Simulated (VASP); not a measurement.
# NiNF3 (Pm-3m) in VASP: notebook

NiNF3 is run at these levels: r2SCAN+D3(BJ); tasks: single point.

Everything below comes from runs of VASP 6.6.1. Logs are shortened: lines on timing, memory, paths and dates and some standing lists are left out, and cuts for length are marked.

## Step 1: The cell of the first run

Symmetry: Pm-3m, No. 221, cubic system. The conventional cell has a = 3.929 Å, b = 3.929 Å, c = 3.929 Å, α = 90.00°, β = 90.00°, γ = 90.00°. Within 2.6 Å of Ni (site symmetry m-3m) lie 6 F at 1.96 Å. N (site symmetry m-3m) has 12 F at 2.78 Å and 8 Ni at 3.40 Å within 3.7 Å. F (site symmetry 4/mmm) has 2 Ni at 1.96 Å within 2.6 Å.

## Step 2: Single point, r2SCAN+D3(BJ), collinear spin, ferromagnetic start

File POSCAR:

```
NiNF3
1.0
    3.9288000000      0.0000000000      0.0000000000
    0.0000000000      3.9288000000      0.0000000000
    0.0000000000      0.0000000000      3.9288000000
Ni N F
1 1 3
Direct
    0.5000000000      0.5000000000      0.5000000000
    0.0000000000      0.0000000000      0.0000000000
    0.0000000000      0.5000000000      0.5000000000
    0.5000000000      0.5000000000      0.0000000000
    0.5000000000      0.0000000000      0.5000000000
```

File INCAR.step1:

```
PREC = Accurate ; ENCUT = 520
ISMEAR = -1 ; SIGMA = 0.2
LREAL = F ; LASPH = T
NELM = 150 ; ISPIN = 2
MAGMOM = 1 0 0 0 0 ; LMAXMIX = 4
NBANDS = 30 ; GGA = PE
ALGO = Normal ; EDIFF = 1E-4
LWAVE = T ; LCHARG = F
```

File INCAR.step2:

```
PREC = Accurate ; ENCUT = 520
EDIFF = 1E-6 ; ISMEAR = -1
SIGMA = 0.2 ; LREAL = F
LASPH = T ; NELM = 150
ALGO = Normal ; ISIF = 2
LWAVE = F ; LCHARG = F
ISPIN = 2 ; MAGMOM = 1 0 0 0 0
LORBIT = 11 ; LMAXMIX = 4
METAGGA = R2SCAN ; LMIXTAU = T
IVDW = 12 ; VDW_S6 = 1.0
VDW_S8 = 0.78981345 ; VDW_A1 = 0.49484001
VDW_A2 = 5.73083694 ; NBANDS = 30
ISTART = 1
```

File KPOINTS:

```
Automatic mesh
0
Gamma
  6 6 6
```

Potentials or basis: VASP PAW PBE potentials, release 64 (Ni, N, F).

On the command line:

```sh
$ cat potpaw_PBE.64/Ni/POTCAR potpaw_PBE.64/N/POTCAR potpaw_PBE.64/F/POTCAR > POTCAR
$ cp INCAR.step1 INCAR
$ mpirun -np 1 vasp_std > vasp.out
$ cp INCAR.step2 INCAR
$ mpirun -np 1 vasp_std > vasp.out
```

OUTCAR:

```text
PREC = Accurate
   ENCUT = 520
   EDIFF = 1E-6
   ISMEAR = -1
   LREAL = F
   LASPH = T
   NELM = 150
   ISIF = 2
   ISPIN = 2
   LORBIT = 11
   METAGGA = R2SCAN
   IVDW = 12
   ISTART = 1
 IVDW          = 12

 ion  position               nearest neighbor table
   1  0.500  0.500  0.500-   3 1.96   4 1.96   5 1.96   4 1.96   5 1.96   3 1.96
   2  0.000  0.000  0.000-
   3  0.000  0.500  0.500-   1 1.96   1 1.96
   4  0.500  0.500  0.000-   1 1.96   1 1.96
   5  0.500  0.000  0.500-   1 1.96   1 1.96

  LATTYP: Found a simple cubic cell.
 ALAT       =     3.9288000000

  Lattice vectors:

 A1 = (   3.9288000000,   0.0000000000,   0.0000000000)
 A2 = (   0.0000000000,   3.9288000000,   0.0000000000)
 A3 = (   0.0000000000,   0.0000000000,   3.9288000000)

Analysis of symmetry for initial positions (statically):
=====================================================================
 Subroutine PRICEL returns:
 Original cell was already a primitive cell.

 Routine SETGRP: Setting up the symmetry group for a
 simple cubic supercell.

 Subroutine GETGRP returns: Found 48 space group operations
 (whereof 48 operations were pure point group operations)
 out of a pool of 48 trial point group operations.

The static configuration has the point symmetry O_h .

Analysis of symmetry for dynamics (positions and initial velocities):
=====================================================================
 Subroutine PRICEL returns:
 Original cell was already a primitive cell.

 Routine SETGRP: Setting up the symmetry group for a
 simple cubic supercell.

 Subroutine GETGRP returns: Found 48 space group operations
 (whereof 48 operations were pure point group operations)
 out of a pool of 48 trial point group operations.

The dynamic configuration has the point symmetry O_h .

Analysis of structural, dynamic, and magnetic symmetry:
=====================================================================
 Subroutine PRICEL returns:
 Original cell was already a primitive cell.

 Routine SETGRP: Setting up the symmetry group for a
 simple cubic supercell.

 Subroutine GETGRP returns: Found 48 space group operations
 (whereof 48 operations were pure point group operations)
 out of a pool of 48 trial point group operations.

The overall configuration has the point symmetry O_h .

 Subroutine INISYM returns: Found 48 space group operations
 (whereof 48 operations are pure point group operations),
 and found     1 'primitive' translations

----------------------------------------------------------------------------------------

                                     Primitive cell

  volume of cell :      60.6429

  direct lattice vectors                    reciprocal lattice vectors
     3.928800000  0.000000000  0.000000000     0.254530645  0.000000000  0.000000000
     0.000000000  3.928800000  0.000000000     0.000000000  0.254530645  0.000000000
     0.000000000  0.000000000  3.928800000     0.000000000  0.000000000  0.254530645

  length of vectors
     3.928800000  3.928800000  3.928800000     0.254530645  0.254530645  0.254530645

  position of ions in fractional coordinates (direct lattice)
     0.500000000  0.500000000  0.500000000
     0.000000000  0.000000000  0.000000000
     0.000000000  0.500000000  0.500000000
     0.500000000  0.500000000  0.000000000
     0.500000000  0.000000000  0.500000000

  ion indices of the primitive-cell ions
   primitive index   ion index
                 1           1
                 2           2
                 3           3
                 4           4
                 5           5

----------------------------------------------------------------------------------------

 KPOINTS: Automatic mesh

Automatic generation of k-mesh.
 Grid dimensions read from file:
 generate k-points for:    6    6    6

 Generating k-lattice:

  Cartesian coordinates                     Fractional coordinates (reciprocal lattice)
     0.042421774  0.000000000  0.000000000     0.166666667  0.000000000  0.000000000
     0.000000000  0.042421774  0.000000000     0.000000000  0.166666667  0.000000000
     0.000000000  0.000000000  0.042421774     0.000000000  0.000000000  0.166666667

  Length of vectors
     0.042421774  0.042421774  0.042421774

  Shift w.r.t. Gamma in fractional coordinates (k-lattice)
     0.000000000  0.000000000  0.000000000

 Subroutine IBZKPT returns following result:
 ===========================================

 Found     20 irreducible k-points:

 Following reciprocal coordinates:
            Coordinates               Weight
  0.000000  0.000000  0.000000      1.000000
  0.166667  0.000000  0.000000      6.000000
  0.333333  0.000000  0.000000      6.000000
  0.500000  0.000000  0.000000      3.000000
  0.166667  0.166667  0.000000     12.000000
  0.333333  0.166667  0.000000     24.000000
[... 12 lines left out ...]
  0.500000  0.500000  0.333333      6.000000
  0.500000  0.500000  0.500000      1.000000
   k-points           NKPTS =     20   k-points in BZ     NKDIM =     20   number of bands    NBANDS=     30
   number of dos      NEDOS =    301   number of ions     NIONS =      5
   total plane-waves  NPLWV =  27000
   dimension x,y,z NGX =    30 NGY =   30 NGZ =   30
   dimension x,y,z NGXF=    60 NGYF=   60 NGZF=   60
   ions per type =               1   1   3
   NGX,Y,Z   is equivalent  to a cutoff of  12.69, 12.69, 12.69 a.u.
   NGXF,Y,Z  is equivalent  to a cutoff of  25.39, 25.39, 25.39 a.u.
 SYSTEM =  unknown system
   PREC   = accura    normal or accurate (medium, high low for compatibility)
   ISTART =      1    job   : 0-new  1-cont  2-samecut
   ICHARG =      0    charge: 1-file 2-atom 10-const
   ISPIN  =      2    spin polarized calculation?
   LNONCOLLINEAR =      F non collinear calculations
   LSORBIT =      F    spin-orbit coupling
   LASPH  =      T    aspherical Exc in radial PAW
   ENCUT  =  520.0 eV  38.22 Ry    6.18 a.u.   7.30  7.30  7.30*2*pi/ulx,y,z
   NELM   =    150;   NELMIN=  2; NELMDL=  0     # of ELM steps
   EDIFF  = 0.1E-05   stopping-criterion for ELM
   LREAL  =      F    real-space projection
   EDIFFG = 0.1E-04   stopping-criterion for IOM
   NSW    =      0    number of steps for IOM
   IBRION =     -1    ionic relax: 0-MD 1-quasi-New 2-CG
   NFREE  =      0    steps in history (QN), initial steepest desc. (CG)
   ISIF   =      2    stress and relaxation
   ISYM   =      2    0-nonsym 1-usesym 2-fastsym
   POTIM  = 0.5000    time-step for ionic-motion
   TEBEG  =    0.0;   TEEND  =   0.0 temperature during run
   PSTRESS=    0.0 pullay stress
   NELECT =      36.0000    total number of electrons
   NUPDOWN=      -1.0000    fix difference up-down
   EMIN   =  10.00;   EMAX   =-10.00  energy-range for DOS
   EFERMI =   0.00;   METHOD = LEGACY
   ISMEAR =    -1;   SIGMA  =   0.20  broadening in eV -4-tet -1-fermi 0-gaus
   EFERMI_NEDOS =   21; number of points for ismear=-14 and -15
   IALGO  =     38    algorithm
   IMIX   =      4    mixing-type and parameters
     AMIX     =   0.40;   BMIX     =  1.00
     AMIX_MAG =   1.60;   BMIX_MAG =  1.00
  volume/ion in A,a.u.               =      12.13        81.85
  Fermi-wavevector in a.u.,A,eV,Ry     =   1.375886  2.600047 25.756671  1.893062
  Thomas-Fermi vector in A             =   2.501181
   LORBIT       =     11    0 simple, 1 ext, 2 COOP (PROOUT), +10 PAW based schemes
   METAGGA = R2SCAN    functional components
   LHFCALC =     F    Hartree Fock is set to
   AEXX    =    0.0000 exact exchange contribution
   IVDW    =    12    specifies the selected vdW correction
   LEPSILON=     F    determine dielectric tensor
   LRPA    =     F    only Hartree local field effects (RPA)
 spin polarized calculation
  energy-cutoff  :      520.00
  volume of cell :       60.64
 maximum number of plane-waves:      1659
 NGX is ok and might be reduce to    30

 number of electron      35.9999978 magnetization       2.0822363

 Free energy of the ion-electron system (eV)
  ---------------------------------------------------
  ext. energy  EPLUGINS =         0.00000000
  ---------------------------------------------------
  free energy    TOTEN  =       -30.43334913 eV

  energy without entropy =      -29.59940196  energy(sigma->0) =      -30.01637554

 E-fermi :  -0.4639     XC(G=0): -10.4455

 val. band max:       -0.4694296992   @ k =   0.5000   0.3333   0.0000
 cond. band min:      -0.4632244159   @ k =   0.5000   0.1667   0.1667
 fundamental gap:      0.0062052833
 Fermi energy:        -0.4638809194

 spin component 1

 k-point     1 :       0.0000    0.0000    0.0000
  band No.  band energies     occupation
      1     -24.0742      1.00000
      2     -23.3747      1.00000
      3     -23.3747      1.00000
      4     -13.2472      1.00000
      5      -5.4688      1.00000
      6      -5.4688      1.00000
[... 649 lines left out ...]
     29      16.5761      0.00000
     30      22.3216      0.00000
 Fermi energy:        -0.4638809194

 spin component 2

 k-point     1 :       0.0000    0.0000    0.0000
  band No.  band energies     occupation
      1     -23.8658      1.00000
      2     -23.1382      1.00000
      3     -23.1382      1.00000
      4     -13.2446      1.00000
      5      -5.2168      1.00000
      6      -5.2167      1.00000
[... 649 lines left out ...]
     29      16.5847      0.00000
     30      22.6262      0.00000

------------------------ aborting loop because EDIFF is reached ----------------------------------------

 Edisp (eV)   -0.24250

 E8    (eV) :    -0.0562

  FORCE on cell =-STRESS in cart. coord.  units (eV):
  Direction    XX          YY          ZZ          XY          YZ          ZX
  --------------------------------------------------------------------------------------
  -------------------------------------------------------------------------------------
  Total      -3.03563    -3.03563    -3.03563     0.00000     0.00000     0.00000
  in kB     -80.20106   -80.20106   -80.20106     0.00000     0.00000     0.00000
  external pressure =      -80.20 kB  Pullay stress =        0.00 kB

 VOLUME and BASIS-vectors are now :
 -----------------------------------------------------------------------------
  energy-cutoff  :      520.00
  volume of cell :       60.64
      direct lattice vectors                 reciprocal lattice vectors
     3.928800000  0.000000000  0.000000000     0.254530645  0.000000000  0.000000000
     0.000000000  3.928800000  0.000000000     0.000000000  0.254530645  0.000000000
     0.000000000  0.000000000  3.928800000     0.000000000  0.000000000  0.254530645

 POSITION                                       TOTAL-FORCE (eV/Angst)
 -----------------------------------------------------------------------------------
      1.96440      1.96440      1.96440         0.000000      0.000000      0.000000
      0.00000      0.00000      0.00000         0.000000      0.000000      0.000000
      0.00000      1.96440      1.96440         0.000000      0.000000      0.000000
      1.96440      1.96440      0.00000         0.000000      0.000000      0.000000
      1.96440      0.00000      1.96440         0.000000      0.000000      0.000000
 -----------------------------------------------------------------------------------
    total drift:                                0.000000      0.000000     -0.000000

  FREE ENERGIE OF THE ION-ELECTRON SYSTEM (eV)
  ---------------------------------------------------
  free  energy   TOTEN  =       -30.6758461721 eV

  energy  without entropy=      -29.8418990083  energy(sigma->0) =      -30.25887259

 total charge

# of ion       s       p       d       tot
------------------------------------------
    1        0.305   0.425   7.981   8.711
    2        1.412   1.748   0.000   3.160
    3        1.743   4.328   0.000   6.071
    4        1.743   4.328   0.000   6.071
    5        1.743   4.328   0.000   6.071
--------------------------------------------------
tot          6.946  15.157   7.981  30.084

 magnetization (x)

# of ion       s       p       d       tot
------------------------------------------
    1        0.014   0.014   1.783   1.811
    2        0.000   0.001   0.000   0.001
    3        0.006   0.081   0.000   0.087
    4        0.006   0.081   0.000   0.087
    5        0.006   0.081   0.000   0.087
--------------------------------------------------
tot          0.033   0.257   1.783   2.072
```

It took 5.2 min on 1 thread of Intel Xeon Platinum 8488C (Sapphire Rapids), shared host; peak memory 0.24 GiB.

What came out:

```yaml
Free_energy: -30.6758 eV
Pressure: -8.0 GPa
Net_moment: 2.08 μB per cell
Site_moments: Ni +1.81; N +0.00; F +0.09 μB
Valence_electrons_inside_the_program's_atomic_spheres: Ni 8.71; N 3.16; F 6.07
Dispersion_energy_per_atom: -0.049 eV
```

Caveat: the cell stands under tension; the PAW data sets were made with another functional, which shifts forces and pressure a little; a cell with one magnetic atom can't hold antiferromagnetic order, which such compounds often take; semilocal functionals often make such compounds metallic where correlation or magnetic order opens a gap, which also shifts bond lengths.

## Step 3: Single point, r2SCAN+D3(BJ), collinear spin, ferromagnetic start

POSCAR is that of step 2.

File INCAR.step1:

```
SYSTEM = NiNF3
PREC = Accurate
ENCUT = 520
ISMEAR = -1
SIGMA = 0.2
LREAL = .False.
LASPH = .True.
NELM = 150
ISPIN = 2
MAGMOM = 1 0 0 0 0
LMAXMIX = 4
NBANDS = 30
GGA = PE
ALGO = Normal
EDIFF = 1E-4
LWAVE = .True.
LCHARG = .False.
```

File INCAR.step2:

```
SYSTEM = NiNF3
PREC = Accurate
ENCUT = 520
EDIFF = 1E-7
ISMEAR = -1
SIGMA = 0.2
LREAL = .False.
LASPH = .True.
NELM = 150
ALGO = Normal
ISIF = 2
LWAVE = .False.
LCHARG = .False.
ISPIN = 2
MAGMOM = 1 0 0 0 0
LORBIT = 11
LMAXMIX = 4
METAGGA = R2SCAN
LMIXTAU = .True.
IVDW = 12
VDW_S6 = 1.0
VDW_S8 = 0.78981345
VDW_A1 = 0.49484001
VDW_A2 = 5.73083694
NBANDS = 30
ISTART = 1
```

File KPOINTS:

```
Automatic mesh
0
Gamma
  6 6 6
  0 0 0
```

Potentials or basis: VASP PAW PBE potentials, release 64 (Ni, N, F).

On the command line:

```sh
$ cat potpaw_PBE.64/Ni/POTCAR potpaw_PBE.64/N/POTCAR potpaw_PBE.64/F/POTCAR > POTCAR
$ cp INCAR.step1 INCAR
$ mpirun -np 1 vasp_std > vasp.out
$ cp INCAR.step2 INCAR
$ mpirun -np 1 vasp_std > vasp.out
```

OUTCAR:

```text
SYSTEM = NiNF3
   PREC = Accurate
   ENCUT = 520
   EDIFF = 1E-7
   ISMEAR = -1
   LREAL = .False.
   LASPH = .True.
   NELM = 150
   ISIF = 2
   ISPIN = 2
   LORBIT = 11
   METAGGA = R2SCAN
   IVDW = 12
   ISTART = 1
 IVDW          = 12

 ion  position               nearest neighbor table
   1  0.500  0.500  0.500-   3 1.96   4 1.96   5 1.96   4 1.96   5 1.96   3 1.96
   2  0.000  0.000  0.000-
   3  0.000  0.500  0.500-   1 1.96   1 1.96
   4  0.500  0.500  0.000-   1 1.96   1 1.96
   5  0.500  0.000  0.500-   1 1.96   1 1.96

  LATTYP: Found a simple cubic cell.
 ALAT       =     3.9288000000

  Lattice vectors:

 A1 = (   3.9288000000,   0.0000000000,   0.0000000000)
 A2 = (   0.0000000000,   3.9288000000,   0.0000000000)
 A3 = (   0.0000000000,   0.0000000000,   3.9288000000)

Analysis of symmetry for initial positions (statically):
=====================================================================
 Subroutine PRICEL returns:
[... 1526 lines left out ...]
  --------------------------------------------------------------------------------------
  -------------------------------------------------------------------------------------
  Total      -3.03197    -3.03197    -3.03197    -0.00000     0.00000    -0.00000
  in kB     -80.10430   -80.10430   -80.10430    -0.00000     0.00000    -0.00000
  external pressure =      -80.10 kB  Pullay stress =        0.00 kB

 VOLUME and BASIS-vectors are now :
 -----------------------------------------------------------------------------
  energy-cutoff  :      520.00
  volume of cell :       60.64
      direct lattice vectors                 reciprocal lattice vectors
     3.928800000  0.000000000  0.000000000     0.254530645  0.000000000  0.000000000
     0.000000000  3.928800000  0.000000000     0.000000000  0.254530645  0.000000000
     0.000000000  0.000000000  3.928800000     0.000000000  0.000000000  0.254530645

 POSITION                                       TOTAL-FORCE (eV/Angst)
 -----------------------------------------------------------------------------------
      1.96440      1.96440      1.96440         0.000000      0.000000      0.000000
      0.00000      0.00000      0.00000         0.000000      0.000000      0.000000
      0.00000      1.96440      1.96440         0.000000      0.000000      0.000000
      1.96440      1.96440      0.00000         0.000000      0.000000      0.000000
      1.96440      0.00000      1.96440         0.000000      0.000000      0.000000
 -----------------------------------------------------------------------------------
    total drift:                                0.000000      0.000000     -0.000000

  FREE ENERGIE OF THE ION-ELECTRON SYSTEM (eV)
  ---------------------------------------------------
  free  energy   TOTEN  =       -30.6758461054 eV

  energy  without entropy=      -29.8419612725  energy(sigma->0) =      -30.25890369

 total charge

# of ion       s       p       d       tot
------------------------------------------
    1        0.305   0.425   7.981   8.711
    2        1.412   1.748   0.000   3.160
    3        1.743   4.328   0.000   6.071
    4        1.743   4.328   0.000   6.071
    5        1.743   4.328   0.000   6.071
--------------------------------------------------
tot          6.946  15.157   7.981  30.084

 magnetization (x)

# of ion       s       p       d       tot
------------------------------------------
    1        0.014   0.014   1.783   1.811
    2        0.000   0.001   0.000   0.002
    3        0.006   0.081   0.000   0.087
    4        0.006   0.081   0.000   0.087
    5        0.006   0.081   0.000   0.087
--------------------------------------------------
tot          0.033   0.257   1.783   2.073
```

Wall time 5.3 min (1 thread of Intel Xeon Platinum 8488C (Sapphire Rapids), shared host); peak memory 0.24 GiB.

What came out:

* Free energy: -30.6758 eV
* Pressure: -8.0 GPa
* Net moment: 2.08 μB per cell
* Site moments: Ni +1.81; N +0.00; F +0.09 μB
* Valence electrons inside the program's atomic spheres: Ni 8.71; N 3.16; F 6.07
* Dispersion energy per atom: -0.049 eV

Caveat: the cell stands under tension; the PAW data sets were made with another functional, which shifts forces and pressure a little; a cell with one magnetic atom can't hold antiferromagnetic order, which such compounds often take; semilocal functionals often make such compounds metallic where correlation or magnetic order opens a gap, which also shifts bond lengths.
